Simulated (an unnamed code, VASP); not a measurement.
# Two plane-wave programs on VN2

Contents of INCAR:

```
ALGO = Normal ; EDIFF = 1E-7
ENCUT = 520 ; GGA = PE
ISIF = 2 ; ISMEAR = 0
LASPH = T ; LCHARG = T
LELF = T ; LREAL = F
LVHAR = T ; LWAVE = F
NBANDS = 32 ; NELM = 100
PREC = Accurate ; SIGMA = 0.15
```

Contents of KPOINTS:

```
k-points
0
Gamma
  16 16 16
```

File POSCAR:

```
VN2
1.0
   -2.1318154997      2.1748824795      2.4842410747
    2.1318154997     -2.1748824795      2.4842410747
    2.1318154997      2.1748824795     -2.4842410747
V N
2 4
Direct
    0.2500000000      0.2500000000      0.0000000000
    0.7500000000      0.7500000000      0.0000000000
    0.1135731475      0.6135731475      0.7271462950
    0.6135731475      0.8864268525      0.5000000000
    0.8864268525      0.3864268525      0.2728537050
    0.3864268525      0.1135731475      0.5000000000
```

Input for the unnamed code:

```yaml
crystal:
  lattice:
    - [-2.1318154997, 2.1748824795, 2.4842410747]
    - [2.1318154997, -2.1748824795, 2.4842410747]
    - [2.1318154997, 2.1748824795, -2.4842410747]
  atoms:
    - { symbol: V, position: [0.25, 0.25, 0.0] }
    - { symbol: V, position: [0.75, 0.75, 0.0] }
    - { symbol: "N", position: [0.1135731475, 0.6135731475, 0.727146295] }
    - { symbol: "N", position: [0.6135731475, 0.8864268525, 0.5] }
    - { symbol: "N", position: [0.8864268525, 0.3864268525, 0.272853705] }
    - { symbol: "N", position: [0.3864268525, 0.1135731475, 0.5] }
basis:
  ecutwfc: 420
kpoints:
  mp_grid: { grid: [16, 16, 16] }
hamiltonian:
  xc: pbe
scf:
  occupations: { method: gaussian, width: 0.15 }
output:
  forces: true
  stress: true
  eigenvalues: true
  write_density: true
  write_potential: true
  elf: true
  volumetric_format: npy
```

Change from the starting cell: strain -0.0100 x Voigt [1, -1, 0, 0, 0, 0], atoms carried along.

Alike in both runs: task single point; functional PBE; k mesh 16 × 16 × 16; occupations gaussian, width 0.15 eV; no spin polarisation.

```csv
,VASP,unnamed code
version,VASP 6.6.1,unnamed code
potentials or method,"VASP PAW PBE potentials, release 64 (V_sv, N)","scalar-relativistic, plane waves, PAW"
plane-wave cutoff (eV),520,420
valence electrons in the cell,46,46
```

The unnamed code gave:

- gap on the k mesh at the Fermi level (eV): none
- pressure (GPa): 0.2
- traceless stress, the component that is largest in VASP (GPa): -4.67
- rms of the force components (eV/Å): 0.059

Question: What did VASP give for the same quantities?

Answer: gap on the k mesh at the Fermi level (eV): none; pressure (GPa): 0.9; traceless stress, the component that is largest in VASP (GPa): -4.63; rms of the force components (eV/Å): 0.061.

Atom by atom the forces differ by 0.022 eV/Å (rms over components). A gap of «none» marks a metal or a gap that the smearing closes.

Run times:

- unnamed code: 60 s of wall time on 1 thread of an Intel Xeon Platinum 8488C (Sapphire Rapids), started by `dft run input.yaml --threads 1 --pin off --max-ram 2560MiB --backend cpu --events-out ev --progress --plain --runs-dir out`.

Each run was timed once on a shared host, so it is rough. A time includes anything else that the run computed. The unnamed code was a development build.
